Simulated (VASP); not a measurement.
# Ni (Fm-3m) in VASP: single point with PBE

Aim: the single point of Ni with PBE.

Everything below comes from runs of VASP 6.6.1. Logs are shortened: lines on timing, memory, paths and dates and some standing lists are left out, and cuts for length are marked.

## 1. The cell of the first run

The structure is cubic, space group Fm-3m (No. 225). The conventional cell has a = 3.541 Å, b = 3.541 Å, c = 3.541 Å, α = 90.00°, β = 90.00°, γ = 90.00°. Within 3.3 Å of Ni (site symmetry m-3m) lie 12 Ni at 2.50 Å.

## 2. Single point, PBE, collinear spin, antiferromagnetic start

File INCAR:

```
SYSTEM = Ni
ALGO = Normal ; EDIFF = 1E-6
ENCUT = 520 ; GGA = PE
ISIF = 2 ; ISMEAR = 0
ISPIN = 2 ; ISYM = 0
LASPH = .TRUE. ; LCHARG = .FALSE.
LMAXMIX = 4 ; LORBIT = 11
LREAL = .FALSE. ; LWAVE = .FALSE.
MAGMOM = 2 -2 ; NBANDS = 21
NELM = 150 ; PREC = Accurate
SIGMA = 0.1
```

File KPOINTS:

```
k-points
0
G
  8 13 11
  0 0 0
```

File POSCAR:

```
Ni
1.0
   -1.7704500000     -3.5409000000     -1.7704500000
   -1.7704500000      0.0000000000     -1.7704500000
    1.7704500000      0.0000000000     -1.7704500000
Ni
2
Direct
    0.0000000000      0.0000000000      0.0000000000
    0.5000000000      0.0000000000      0.5000000000
```

Potentials or basis: VASP PAW PBE potentials, release 64 (Ni).

Run with:

```bash
$ cat potpaw_PBE.64/Ni/POTCAR > POTCAR
$ mpirun -np 1 vasp_std > vasp.out
```

OUTCAR:

```text
SYSTEM = Ni
   EDIFF = 1E-6
   ENCUT = 520
   GGA = PE
   ISIF = 2
   ISMEAR = 0
   ISPIN = 2
   ISYM = 0
   LASPH = .TRUE.
   LORBIT = 11
   LREAL = .FALSE.
   NELM = 150
   PREC = Accurate

 ion  position               nearest neighbor table
   1  0.000  0.000  0.000-   2 2.50   2 2.50   2 2.50   2 2.50   2 2.50   2 2.50   2 2.50   2 2.50

   2  0.500  0.000  0.500-   1 2.50   1 2.50   1 2.50   1 2.50   1 2.50   1 2.50   1 2.50   1 2.50

IMPORTANT INFORMATION: All symmetrisations will be switched off!
NOSYMM: (Re-)initialisation of all symmetry stuff for point group C_1.

----------------------------------------------------------------------------------------

                                     Primitive cell

  volume of cell :      22.1979

  direct lattice vectors                    reciprocal lattice vectors
    -1.770450000 -3.540900000 -1.770450000     0.000000000 -0.282414076  0.000000000
    -1.770450000  0.000000000 -1.770450000    -0.282414076  0.282414076 -0.282414076
     1.770450000  0.000000000 -1.770450000     0.282414076  0.000000000 -0.282414076

  length of vectors
     4.336699115  2.503794402  2.503794402     0.282414076  0.489155528  0.399393816

  position of ions in fractional coordinates (direct lattice)
     0.000000000  0.000000000  0.000000000
     0.500000000  0.000000000  0.500000000

  ion indices of the primitive-cell ions
   primitive index   ion index
                 1           1
                 2           2

----------------------------------------------------------------------------------------

 KPOINTS: k-points

Automatic generation of k-mesh.
 Grid dimensions read from file:
 generate k-points for:    8   13   11

 Generating k-lattice:

  Cartesian coordinates                     Fractional coordinates (reciprocal lattice)
     0.000000000 -0.035301759  0.000000000     0.125000000  0.000000000  0.000000000
    -0.021724160  0.021724160 -0.021724160     0.000000000  0.076923077  0.000000000
     0.025674007  0.000000000 -0.025674007     0.000000000  0.000000000  0.090909091

  Length of vectors
     0.035301759  0.037627348  0.036308529

  Shift w.r.t. Gamma in fractional coordinates (k-lattice)
     0.000000000  0.000000000  0.000000000

 -----------------------------------------------------------------------------
|                                                                             |
|           W    W    AA    RRRRR   N    N  II  N    N   GGGG   !!!           |
|           W    W   A  A   R    R  NN   N  II  NN   N  G    G  !!!           |
|           W    W  A    A  R    R  N N  N  II  N N  N  G       !!!           |
|           W WW W  AAAAAA  RRRRR   N  N N  II  N  N N  G  GGG   !            |
|           WW  WW  A    A  R   R   N   NN  II  N   NN  G    G                |
|           W    W  A    A  R    R  N    N  II  N    N   GGGG   !!!           |
|                                                                             |
[... 93 lines left out ...]
   LRPA    =     F    only Hartree local field effects (RPA)
 spin polarized calculation
 Gauss-broadening in eV      SIGMA  =   0.10
  energy-cutoff  :      520.00
  volume of cell :       22.20
 maximum number of plane-waves:       613
   NGX = 17   NGY =  9   NGZ =  9

 number of electron      19.9999987 magnetization       0.0024906

 number of electron      19.9999987 magnetization      -0.0004811

 Free energy of the ion-electron system (eV)
  ---------------------------------------------------
  ext. energy  EPLUGINS =         0.00000000
  ---------------------------------------------------
  free energy    TOTEN  =       -10.83443659 eV

  energy without entropy =      -10.79827689  energy(sigma->0) =      -10.81635674

 E-fermi :   8.9075     XC(G=0): -13.1362

 val. band max:        8.9072243376   @ k =   0.0000   0.4615   0.0000
 cond. band min:       8.9075291027   @ k =   0.0000   0.4615   0.0000
 fundamental gap:      0.0003047651
 Fermi energy:         8.9074971134

 spin component 1

 k-point     1 :       0.0000    0.0000    0.0000
  band No.  band energies     occupation
      1       0.2063      1.00000
      2       4.7555      1.00000
      3       5.3259      1.00000
      4       7.1084      1.00000
      5       7.1123      1.00000
      6       7.1262      1.00000
[... 565 lines left out ...]
     20      37.7370      0.00000
     21      38.0123      0.00000

 [... further k-points ...]

 spin component 2

 k-point     1 :       0.0000    0.0000    0.0000
  band No.  band energies     occupation
      1       0.2064      1.00000
      2       4.7554      1.00000
      3       5.3257      1.00000
      4       7.1081      1.00000
      5       7.1120      1.00000
      6       7.1259      1.00000
[... 565 lines left out ...]
     20      37.7370      0.00000
     21      38.0124      0.00000

 [... further k-points ...]

------------------------ aborting loop because EDIFF is reached ----------------------------------------

  FORCE on cell =-STRESS in cart. coord.  units (eV):
  Direction    XX          YY          ZZ          XY          YZ          ZX
  --------------------------------------------------------------------------------------
  -------------------------------------------------------------------------------------
  Total       -0.6186696     -0.6664253     -0.6186756     -0.0010207     -0.0010164     -0.0164549
  in kB      -44.6537909    -48.1006647    -44.6542278     -0.0736733     -0.0733614     -1.1876679
  external PRESSURE =     -45.8028944 kB  Pullay stress =       0.0000000 kB

 VOLUME and BASIS-vectors are now :
 -----------------------------------------------------------------------------
  energy-cutoff  :      520.00
  volume of cell :       22.20
      direct lattice vectors                 reciprocal lattice vectors
    -1.770450000 -3.540900000 -1.770450000     0.000000000 -0.282414076  0.000000000
    -1.770450000  0.000000000 -1.770450000    -0.282414076  0.282414076 -0.282414076
     1.770450000  0.000000000 -1.770450000     0.282414076  0.000000000 -0.282414076

 POSITION                                       TOTAL-FORCE (eV/Angst)
 -----------------------------------------------------------------------------------
      0.00000      0.00000      0.00000        -0.000001      0.000000      0.000000
      0.00000     -1.77045     -1.77045         0.000001     -0.000000     -0.000000
 -----------------------------------------------------------------------------------
    total drift:                                0.000003      0.000001      0.000002

  FREE ENERGIE OF THE ION-ELECTRON SYSTEM (eV)
  ---------------------------------------------------
  free  energy   TOTEN  =       -10.8344365879 eV

  energy  without entropy=      -10.7982768934  energy(sigma->0) =      -10.81635674

 total charge

# of ion       s       p       d       tot
------------------------------------------
    1        0.486   0.476   8.317   9.278
    2        0.486   0.475   8.316   9.277
--------------------------------------------------
tot          0.971   0.951  16.633  18.555

 magnetization (x)

# of ion       s       p       d       tot
------------------------------------------
    1        0.000   0.002   0.152   0.154
    2       -0.000  -0.002  -0.154  -0.155
--------------------------------------------------
tot          0.000   0.000  -0.001  -0.001
```

OSZICAR:

```text
N       E                     dE             d eps       ncg     rms          rms(c)
DAV:   1     0.977661235630E+02    0.97766E+02   -0.88450E+03 52294   0.134E+03
DAV:   2    -0.661420377261E+01   -0.10438E+03   -0.96483E+02 49237   0.235E+02
DAV:   3    -0.123144185201E+02   -0.57002E+01   -0.55099E+01 54765   0.631E+01
DAV:   4    -0.123924619865E+02   -0.78043E-01   -0.77965E-01 55399   0.685E+00
DAV:   5    -0.123948179959E+02   -0.23560E-02   -0.23558E-02 55594   0.118E+00    0.163E+01
DAV:   6    -0.115489006812E+02    0.84592E+00   -0.94126E+00 56403   0.603E+01    0.913E+00
DAV:   7    -0.108503414153E+02    0.69856E+00   -0.20432E+00 56330   0.259E+01    0.253E+00
DAV:   8    -0.108383944060E+02    0.11947E-01   -0.51715E-02 67959   0.446E+00    0.875E-01
DAV:   9    -0.108365559898E+02    0.18384E-02   -0.89101E-03 66579   0.141E+00    0.550E-01
DAV:  10    -0.108359207397E+02    0.63525E-03   -0.29540E-03 65558   0.175E+00    0.453E-01
DAV:  11    -0.108343866615E+02    0.15341E-02   -0.13217E-03 71662   0.895E-01    0.688E-02
DAV:  12    -0.108344357354E+02   -0.49074E-04   -0.10100E-04 68096   0.139E-01    0.349E-02
DAV:  13    -0.108344365879E+02   -0.85249E-06   -0.69710E-06 70337   0.514E-02
   1 F= -.10834437E+02 E0= -.10816357E+02  d E =-.361597E-01  mag=    -0.0013
```

stdout:

```text
POSCAR found type information on POSCAR Ni
 POSCAR found :  1 types and       2 ions
 scaLAPACK will be used
 LDA part: xc-table for (Slater+PW92), standard interpolation
 -----------------------------------------------------------------------------
|                                                                             |
|           W    W    AA    RRRRR   N    N  II  N    N   GGGG   !!!           |
|           W    W   A  A   R    R  NN   N  II  NN   N  G    G  !!!           |
|           W    W  A    A  R    R  N N  N  II  N N  N  G       !!!           |
|           W WW W  AAAAAA  RRRRR   N  N N  II  N  N N  G  GGG   !            |
|           WW  WW  A    A  R   R   N   NN  II  N   NN  G    G                |
|           W    W  A    A  R    R  N    N  II  N    N   GGGG   !!!           |
|                                                                             |
|     Your reciprocal lattice and k-lattice belong to different lattice       |
|     classes:                                                                |
|                                                                             |
|        The reciprocal lattice is simple tetragonal,                         |
|        whereas your k-lattice is simple monoclinic.                         |
|                                                                             |
|     Results are often still useful ...                                      |
|                                                                             |
 -----------------------------------------------------------------------------

 POSCAR, INCAR and KPOINTS ok, starting setup
 FFT: planning ... GRIDC
 FFT: planning ... GRID_SOFT
 FFT: planning ... GRID
 WAVECAR not read
 entering main loop
```

It took 3.3 min on 1 thread of AMD EPYC 9R45 (Zen 5), shared host; peak memory 0.41 GiB.

What came out:

```
Free energy                                           : -10.8344 eV
Pressure                                              : -4.6 GPa
Band gap on the k mesh                                : zero (filled and empty bands overlap)
Net moment                                            : 0.00 μB per cell
Site moments                                          : Ni +0.15, -0.15 μB
Valence electrons inside the program's atomic spheres : Ni 9.28
```

Levels at points of the mesh, in eV from the Fermi level:
Spin up:
| k point | band 8 | band 9 | band 10 | band 11 | band 12 | band 13 |
| --- | --- | --- | --- | --- | --- | --- |
| (0.00, 0.00, 0.00) | -0.73 | -0.03 | 0.16 | 0.17 | 2.61 | 9.36 |
| (0.50, 0.00, 0.00) | -1.02 | -0.91 | -0.91 | -0.42 | -0.34 | 19.23 |
Spin down:
| k point | band 6 | band 7 | band 8 | band 9 | band 10 | band 11 | band 12 | band 13 | band 14 | band 15 |
| --- | --- | --- | --- | --- | --- | --- | --- | --- | --- | --- |
| (0.00, 0.00, 0.00) | -1.78 | -0.73 | -0.73 | -0.03 | 0.16 | 0.16 | 2.61 | 9.36 | 14.83 | 14.83 |
| (0.50, 0.00, 0.00) | -1.28 | -1.02 | -1.02 | -0.91 | -0.91 | -0.42 | -0.34 | 19.23 | 19.23 | 19.23 |

Caveat: the cell stands under tension.
